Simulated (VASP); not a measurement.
Hf, 2 atoms in the cell. The structure is hexagonal, space group P6_3/mmc (No. 194). Conventional cell: a = 3.197 Å, b = 3.197 Å, c = 5.058 Å, α = 90.00°, β = 90.00°, γ = 120.00°. Within 4.1 Å of Hf (site symmetry -6m2) lie 12 Hf at 3.13 to 3.20 Å. 

- Program: VASP 6.6.1
- Task: single point
- Functional: LDA
- Potentials or basis: VASP PAW LDA potentials, release 64 (Hf_pv)
- Cutoff: 500 eV
- k mesh: 10 × 10 × 6
- Occupations: fermi-dirac, width 0.0272 eV
- Spin: no spin polarisation
- Dipole correction: no
- Further INCAR settings: ALGO = Normal; EDIFF = 1e-06; NBANDS = 17

Potentials or basis: VASP PAW LDA potentials, release 64 (Hf_pv).

The run is started by

```bash
$ cat potpaw_LDA.64/Hf_pv/POTCAR > POTCAR
$ mpirun -np 1 vasp_std > vasp.out
```

Hardware: 1 thread of Intel Xeon 8481C, with other jobs on the host.

Question: How long does it take, and how much memory?

Answer: It took 14 s on 1 thread of Intel Xeon 8481C (shared host), peak memory 0.16 GiB. Counts: scf iterations 11, k points 56.
